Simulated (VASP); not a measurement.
# Na in VASP: single point with PBE

Aim: the single point of Na with PBE.

Everything below comes from runs of VASP 6.6.1. Logs are shortened: lines on timing, memory, paths and dates and some standing lists are left out, and cuts for length are marked.

## Step 1: The cell of the first run

The cell holds a slab with vacuum, 4 atoms: a = 3.708 Å, b = 3.708 Å, c = 23.083 Å, α = 90.00°, β = 90.00°, γ = 109.47°.

## Step 2: Single point, PBE

INCAR

```
ALGO     = Normal         # electronic algorithm
DIPOL    = 0.5 0.5 0.500
EDIFF    = 1E-6           # SCF threshold, eV
ENCUT    = 400            # plane-wave cutoff, eV
GGA      = PE             # functional
GGA_COMPAT= F            
IDIPOL   = 3            
ISIF     = 2              # what is computed and relaxed
ISMEAR   = 1              # smearing method
LASPH    = T              # aspherical terms in the spheres
LCHARG   = F              # write CHGCAR
LDIPOL   = T            
LREAL    = F              # projectors in reciprocal space
LWAVE    = F              # write WAVECAR
NBANDS   = 22             # bands
NELM     = 120            # most SCF steps
NELMDL   = -8           
PREC     = Accurate       # precision mode
SIGMA    = 0.1            # smearing width, eV
```

KPOINTS

```
k-points
0
Gamma
  5 5 1
```

POSCAR

```
Na
1.0
    3.7083207790      0.0000000000      0.0000000000
   -1.2361069263      3.4962383595      0.0000000000
    0.0000000000      0.0000000000     23.0834937111
Na
4
Direct
    0.0000000000      0.0000000000      0.3032469906
    0.5000000000      0.5000000000      0.4344156635
    1.0000000000      0.0000000000      0.5655843365
    0.5000000000      0.5000000000      0.6967530094
```

Potentials or basis: VASP PAW PBE potentials, release 64 (Na_pv).

The run is started by

```
cat potpaw_PBE.64/Na_pv/POTCAR > POTCAR
mpirun -np 1 vasp_std > vasp.out
```

OUTCAR:

```text
EDIFF = 1E-6
   ENCUT = 400
   GGA = PE
   ISIF = 2
   ISMEAR = 1
   LASPH = T
   LREAL = F
   NELM = 120
   NELMDL = -8
   PREC = Accurate

 ion  position               nearest neighbor table
   1  0.000  0.000  0.303-
   2  0.500  0.500  0.434-
   3  0.000  0.000  0.566-
   4  0.500  0.500  0.697-

  LATTYP: Found a base centered orthorhombic cell.
 ALAT       =     4.2820000000
 B/A-ratio  =     1.4142135624
 C/A-ratio  =     5.3908205771

  Lattice vectors:

 A1 = (   3.7083207790,   0.0000000000,   0.0000000000)
 A2 = (  -1.2361069263,   3.4962383595,   0.0000000000)
 A3 = (   0.0000000000,   0.0000000000,  23.0834937111)

Analysis of symmetry for initial positions (statically):
=====================================================================
 Subroutine PRICEL returns:
 Original cell was already a primitive cell.

 Routine SETGRP: Setting up the symmetry group for a
 base centered orthorhombic supercell.

 Subroutine GETGRP returns: Found  8 space group operations
 (whereof  4 operations were pure point group operations)
 out of a pool of  8 trial point group operations.

The static configuration has the point symmetry C_2v.
 The point group associated with its full space group is D_2h.

Analysis of symmetry for dynamics (positions and initial velocities):
=====================================================================
 Subroutine PRICEL returns:
 Original cell was already a primitive cell.

 Routine SETGRP: Setting up the symmetry group for a
 base centered orthorhombic supercell.

 Subroutine GETGRP returns: Found  8 space group operations
 (whereof  4 operations were pure point group operations)
 out of a pool of  8 trial point group operations.

The dynamic configuration has the point symmetry C_2v.
 The point group associated with its full space group is D_2h.

 Subroutine INISYM returns: Found  8 space group operations
 (whereof  4 operations are pure point group operations),
 and found     1 'primitive' translations

----------------------------------------------------------------------------------------

                                     Primitive cell

  volume of cell :     299.2815

  direct lattice vectors                    reciprocal lattice vectors
     3.708320779  0.000000000  0.000000000     0.269663834  0.095340563  0.000000000
    -1.236106926  3.496238359  0.000000000     0.000000000  0.286021689  0.000000000
     0.000000000  0.000000000 23.083493711     0.000000000  0.000000000  0.043320999

  length of vectors
     3.708320779  3.708320779 23.083493711     0.286021689  0.286021689  0.043320999

  position of ions in fractional coordinates (direct lattice)
     0.000000000  0.000000000  0.303246991
     0.500000000  0.500000000  0.434415663
     0.000000000  0.000000000  0.565584337
     0.500000000  0.500000000  0.696753009

  ion indices of the primitive-cell ions
   primitive index   ion index
                 1           1
                 2           2
                 3           3
                 4           4

----------------------------------------------------------------------------------------

 KPOINTS: k-points

Automatic generation of k-mesh.
 Grid dimensions read from file:
 generate k-points for:    5    5    1

 Generating k-lattice:

  Cartesian coordinates                     Fractional coordinates (reciprocal lattice)
     0.053932767  0.019068113  0.000000000     0.200000000  0.000000000  0.000000000
     0.000000000  0.057204338  0.000000000     0.000000000  0.200000000  0.000000000
     0.000000000  0.000000000  0.043320999     0.000000000  0.000000000  1.000000000

  Length of vectors
     0.057204338  0.057204338  0.043320999

  Shift w.r.t. Gamma in fractional coordinates (k-lattice)
     0.000000000  0.000000000  0.000000000

 Subroutine IBZKPT returns following result:
 ===========================================

 Found      9 irreducible k-points:

 Following reciprocal coordinates:
            Coordinates               Weight
  0.000000  0.000000  0.000000      1.000000
  0.200000  0.000000  0.000000      4.000000
  0.400000  0.000000  0.000000      4.000000
  0.200000  0.200000  0.000000      2.000000
  0.400000  0.200000  0.000000      4.000000
 -0.400000  0.200000  0.000000      4.000000
 -0.200000  0.200000  0.000000      2.000000
  0.400000  0.400000  0.000000      2.000000
 -0.400000  0.400000  0.000000      2.000000
   k-points           NKPTS =      9   k-points in BZ     NKDIM =      9   number of bands    NBANDS=     22
   number of dos      NEDOS =    301   number of ions     NIONS =      4
   total plane-waves  NPLWV =  92160
   dimension x,y,z NGX =    24 NGY =   24 NGZ =  160
   dimension x,y,z NGXF=    48 NGYF=   48 NGZF=  320
   ions per type =               4
   NGX,Y,Z   is equivalent  to a cutoff of  10.76, 10.76, 11.52 a.u.
   NGXF,Y,Z  is equivalent  to a cutoff of  21.52, 21.52, 23.05 a.u.
 SYSTEM =  unknown system
   PREC   = accura    normal or accurate (medium, high low for compatibility)
   ISTART =      0    job   : 0-new  1-cont  2-samecut
   ICHARG =      2    charge: 1-file 2-atom 10-const
   ISPIN  =      1    spin polarized calculation?
   LNONCOLLINEAR =      F non collinear calculations
   LSORBIT =      F    spin-orbit coupling
   LASPH  =      T    aspherical Exc in radial PAW
   ENCUT  =  400.0 eV  29.40 Ry    5.42 a.u.   6.05  6.05 37.64*2*pi/ulx,y,z
   NELM   =    120;   NELMIN=  2; NELMDL= -8     # of ELM steps
   EDIFF  = 0.1E-05   stopping-criterion for ELM
   LREAL  =      F    real-space projection
   EDIFFG = 0.1E-04   stopping-criterion for IOM
   NSW    =      0    number of steps for IOM
   IBRION =     -1    ionic relax: 0-MD 1-quasi-New 2-CG
   NFREE  =      0    steps in history (QN), initial steepest desc. (CG)
   ISIF   =      2    stress and relaxation
   ISYM   =      2    0-nonsym 1-usesym 2-fastsym
   POTIM  = 0.5000    time-step for ionic-motion
   TEBEG  =    0.0;   TEEND  =   0.0 temperature during run
   PSTRESS=    0.0 pullay stress
   NELECT =      28.0000    total number of electrons
   NUPDOWN=      -1.0000    fix difference up-down
   EMIN   =  10.00;   EMAX   =-10.00  energy-range for DOS
   EFERMI =   0.00;   METHOD = LEGACY
   ISMEAR =     1;   SIGMA  =   0.10  broadening in eV -4-tet -1-fermi 0-gaus
   EFERMI_NEDOS =   21; number of points for ismear=-14 and -15
   IALGO  =     38    algorithm
   IMIX   =      4    mixing-type and parameters
     AMIX     =   0.40;   BMIX     =  1.00
     AMIX_MAG =   1.60;   BMIX_MAG =  1.00
  volume/ion in A,a.u.               =      74.82       504.91
  Fermi-wavevector in a.u.,A,eV,Ry     =   0.743192  1.404429  7.514960  0.552334
  Thomas-Fermi vector in A             =   1.838249
   LORBIT       =      0    0 simple, 1 ext, 2 COOP (PROOUT), +10 PAW based schemes
   GGA     = PE    functional components
   LHFCALC =     F    Hartree Fock is set to
   AEXX    =    0.0000 exact exchange contribution
   IVDW    =     0    specifies the selected vdW correction
   LEPSILON=     F    determine dielectric tensor
   LRPA    =     F    only Hartree local field effects (RPA)
 non-spin polarized calculation
 Methfessel and Paxton  Order N= 1 SIGMA  =   0.10
  energy-cutoff  :      400.00
  volume of cell :      299.28
 maximum number of plane-waves:      5466
   NGX = 13   NGY = 13   NGZ = 75

 number of electron      27.9999878 magnetization

 dipolmoment           0.000000      0.000000     -0.000000 electrons x Angstroem

 Free energy of the ion-electron system (eV)
  ---------------------------------------------------
  ext. energy  EPLUGINS =         0.00000000
  ---------------------------------------------------
  free energy    TOTEN  =        -4.89217082 eV

  energy without entropy =       -4.88564447  energy(sigma->0) =       -4.88999537

 E-fermi :  -1.0903     XC(G=0):  -3.9602

 val. band max:       -1.1037881542   @ k =   0.2000   0.0000   0.0000
 cond. band min:      -1.0755968306   @ k =   0.4000   0.2000   0.0000
 fundamental gap:      0.0281913235
 Fermi energy:        -1.0903440063

 k-point     1 :       0.0000    0.0000    0.0000
  band No.  band energies     occupation
      1     -26.4088      2.00000
      2     -26.4087      2.00000
      3     -26.3854      2.00000
      4     -26.3853      2.00000
      5     -26.3847      2.00000
      6     -26.3847      2.00000
[... 14 lines left out ...]
     21       2.7214      0.00000
     22       4.9431      0.00000

 k-point     2 :       0.2000    0.0000    0.0000
  band No.  band energies     occupation
      1     -26.4079      2.00000
      2     -26.4079      2.00000
      3     -26.3924      2.00000
      4     -26.3924      2.00000
      5     -26.3853      2.00000
      6     -26.3853      2.00000
[... 14 lines left out ...]
     21       3.1583      0.00000
     22       3.6349      0.00000

 k-point     3 :       0.4000    0.0000    0.0000
  band No.  band energies     occupation
      1     -26.4066      2.00000
      2     -26.4066      2.00000
      3     -26.4043      2.00000
      4     -26.4043      2.00000
      5     -26.3856      2.00000
      6     -26.3856      2.00000
[... 14 lines left out ...]
     21       2.7602      0.00000
     22       2.8686      0.00000

 k-point     4 :       0.2000    0.2000    0.0000
  band No.  band energies     occupation
      1     -26.4070      2.00000
      2     -26.4070      2.00000
      3     -26.3931      2.00000
      4     -26.3931      2.00000
      5     -26.3929      2.00000
      6     -26.3929      2.00000
[... 14 lines left out ...]
     21       2.9107      0.00000
     22       3.3073      0.00000

 k-point     5 :       0.4000    0.2000    0.0000
  band No.  band energies     occupation
      1     -26.4059      2.00000
      2     -26.4059      2.00000
      3     -26.4041      2.00000
      4     -26.4041      2.00000
      5     -26.3919      2.00000
      6     -26.3919      2.00000
[... 14 lines left out ...]
     21       2.4779      0.00000
     22       2.9118      0.00000

 k-point     6 :      -0.4000    0.2000    0.0000
  band No.  band energies     occupation
      1     -26.4061      2.00000
      2     -26.4061      2.00000
      3     -26.4036      2.00000
      4     -26.4036      2.00000
      5     -26.3903      2.00000
      6     -26.3903      2.00000
[... 14 lines left out ...]
     21       2.9722      0.00000
     22       3.0975      0.00000

 k-point     7 :      -0.2000    0.2000    0.0000
  band No.  band energies     occupation
      1     -26.4074      2.00000
      2     -26.4073      2.00000
      3     -26.3935      2.00000
      4     -26.3935      2.00000
      5     -26.3891      2.00000
      6     -26.3890      2.00000
[... 14 lines left out ...]
     21       3.3475      0.00000
     22       4.9369      0.00000

 k-point     8 :       0.4000    0.4000    0.0000
  band No.  band energies     occupation
      1     -26.4073      2.00000
      2     -26.4073      2.00000
      3     -26.4050      2.00000
      4     -26.4050      2.00000
      5     -26.3965      2.00000
      6     -26.3965      2.00000
[... 14 lines left out ...]
     21       2.4528      0.00000
     22       2.5117      0.00000

 k-point     9 :      -0.4000    0.4000    0.0000
  band No.  band energies     occupation
      1     -26.4075      2.00000
      2     -26.4074      2.00000
      3     -26.4052      2.00000
      4     -26.4052      2.00000
      5     -26.3949      2.00000
      6     -26.3949      2.00000
[... 14 lines left out ...]
     21       3.2811      0.00000
     22       3.7873      0.00000

------------------------ aborting loop because EDIFF is reached ----------------------------------------

 vacuum level on the upper side and lower side of the slab       (xc-potential included)        -0.247        -0.247

  FORCE on cell =-STRESS in cart. coord.  units (eV):
  Direction    XX          YY          ZZ          XY          YZ          ZX
  --------------------------------------------------------------------------------------
  -------------------------------------------------------------------------------------
  Total       -0.7038292     -0.7349834     -0.6450676     -0.0440587      0.0000000      0.0000000
  in kB       -3.7678880     -3.9346695     -3.4533129     -0.2358646      0.0000000      0.0000000
  external PRESSURE =      -3.7186234 kB  Pullay stress =       0.0000000 kB

 VOLUME and BASIS-vectors are now :
 -----------------------------------------------------------------------------
  energy-cutoff  :      400.00
  volume of cell :      299.28
      direct lattice vectors                 reciprocal lattice vectors
     3.708320779  0.000000000  0.000000000     0.269663834  0.095340563  0.000000000
    -1.236106926  3.496238359  0.000000000     0.000000000  0.286021689  0.000000000
     0.000000000  0.000000000 23.083493711     0.000000000  0.000000000  0.043320999

 POSITION                                       TOTAL-FORCE (eV/Angst)
 -----------------------------------------------------------------------------------
      0.00000      0.00000      7.00000         0.000000      0.000000      0.068621
      1.23611      1.74812     10.02783        -0.000000      0.000000     -0.046877
      0.00000      0.00000     13.05566         0.000000      0.000000      0.046877
      1.23611      1.74812     16.08349         0.000000      0.000000     -0.068621
 -----------------------------------------------------------------------------------
    total drift:                                0.000000      0.000000     -0.000000

  FREE ENERGIE OF THE ION-ELECTRON SYSTEM (eV)
  ---------------------------------------------------
  free  energy   TOTEN  =        -4.8921708247 eV

  energy  without entropy=       -4.8856444678  energy(sigma->0) =       -4.88999537

 vacuum level on the upper side and lower side of the slab         1.460         1.460
```

It took 50 s on 1 thread of Intel Xeon (Emerald Rapids), shared host; peak memory 0.28 GiB.

Results:

```yaml
Free_energy: -4.8922 eV
Largest_force: 0.069 eV/Å
Band_gap_on_the_k_mesh: zero (bands 14 and 15 overlap by 3.22 eV)
```

Forces on the atoms (eV/Å):
```
Na   0.000  0.000  0.069
Na   0.000  0.000 -0.047
Na   0.000  0.000  0.047
Na   0.000  0.000 -0.069
```

The gap in the log of VASP goes by the Fermi energy; the results here count the filled bands.